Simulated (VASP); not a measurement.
Write the native input for VASP 6.6.1 that does the following.

* Task: G0W0 quasiparticle levels
* Functional: PBEsol
* Potentials or basis: VASP PAW PBE potentials, release 64 (Al_GW, Ga_d_GW, N_GW)
* Cutoff: 500 eV
* k mesh: 6 × 6 × 2
* Occupations: gaussian, width 0.01 eV
* Spin: no spin polarisation
* Dipole correction: no
* GW scheme: G0W0
* GW iterations: 1
* Cutoff of the response function: 60
* Frequency points: 48
* Empty bands: 114
* Further INCAR settings: ALGO = EVGW0; EDIFF = 1e-08; NBANDS = 127

AlGaN2:

```xyz
4
Lattice="3.1434 0.0000 0.0000 -1.5717 2.7223 0.0000 0.0000 0.0000 5.0930" Properties=species:S:1:pos:R:3 pbc="T T T"
Al    0.0000    1.8149   -0.0139
Ga    1.5717    0.9074    2.5428
N     0.0000    1.8149    1.8795
N     1.5717    0.9074    4.5043
```

These files were run (other wordings do the same):

POSCAR

```
AlGaN2
1.0
    3.1434252264      0.0000000000      0.0000000000
   -1.5717126132      2.7222861010      0.0000000000
    0.0000000000      0.0000000000      5.0929780183
Al Ga N
1 1 2
Direct
    0.3333333333      0.6666666667     -0.0027286698
    0.6666666667      0.3333333333      0.4992736221
    0.3333333333      0.6666666667      0.3690348426
    0.6666666667      0.3333333333      0.8844202052
```

INCAR.step1

```
PREC     = Accurate       # precision mode
ENCUT    = 500            # plane-wave cutoff, eV
EDIFF    = 1E-8           # SCF threshold, eV
ISMEAR   = 0              # smearing method
SIGMA    = 0.01           # smearing width, eV
LREAL    = False          # projectors in reciprocal space
LASPH    = True           # aspherical terms in the spheres
NELM     = 80             # most SCF steps
ALGO     = Normal         # electronic algorithm
LWAVE    = True           # write WAVECAR
LCHARG   = False          # write CHGCAR
GGA      = PS             # functional
```

INCAR.step2

```
PREC     = Accurate       # precision mode
ENCUT    = 500            # plane-wave cutoff, eV
EDIFF    = 1E-8           # SCF threshold, eV
ISMEAR   = 0              # smearing method
SIGMA    = 0.01           # smearing width, eV
LREAL    = False          # projectors in reciprocal space
LASPH    = True           # aspherical terms in the spheres
NELM     = 1              # most SCF steps
ALGO     = Exact          # electronic algorithm
LWAVE    = True           # write WAVECAR
LCHARG   = False          # write CHGCAR
GGA      = PS             # functional
NBANDS   = 127            # bands
LOPTICS  = True           # frequency-dependent dielectric function
ISTART   = 1
```

INCAR.step3

```
PREC     = Accurate       # precision mode
ENCUT    = 500            # plane-wave cutoff, eV
EDIFF    = 1E-8           # SCF threshold, eV
ISMEAR   = 0              # smearing method
SIGMA    = 0.01           # smearing width, eV
LREAL    = False          # projectors in reciprocal space
LASPH    = True           # aspherical terms in the spheres
ALGO     = EVGW0          # electronic algorithm
LWAVE    = False          # write WAVECAR
LCHARG   = False          # write CHGCAR
GGA      = PS             # functional
NELMGW   = 1            
NBANDS   = 127            # bands
ENCUTGW  = 60             # cutoff of the response function
NOMEGA   = 48             # frequency points
PRECFOCK = Fast         
ISTART   = 1            
NBANDSGW = 21
```

KPOINTS

```
Automatic mesh
0
Gamma
  6 6 2
```

Potentials or basis: VASP PAW PBE potentials, release 64 (Al_GW, Ga_d_GW, N_GW).

The run is started by

```sh
$ cat potpaw_PBE.64/Al_GW/POTCAR potpaw_PBE.64/Ga_d_GW/POTCAR potpaw_PBE.64/N_GW/POTCAR > POTCAR
$ cp INCAR.step1 INCAR
$ mpirun -np 1 vasp_std > vasp.out
$ cp INCAR.step2 INCAR
$ mpirun -np 1 vasp_std > vasp.out
$ cp INCAR.step3 INCAR
$ mpirun -np 1 vasp_std > vasp.out
```

It gave:

- Band gap on the k mesh, mean-field level: 2.85 eV, direct
- Quasiparticle gap: 4.03 eV
- Least direct quasiparticle gap: 4.03 eV

Caveat: the k points lie up to 0.62 Å⁻¹ apart; bands, screening cutoff and mesh are small and nothing is extrapolated, so the quasiparticle values aren't converged.

Run time: 5.3 min on 1 thread of Intel(R) Xeon(R) Platinum 8488C (Sapphire Rapids) (shared host), peak memory 0.55 GiB.
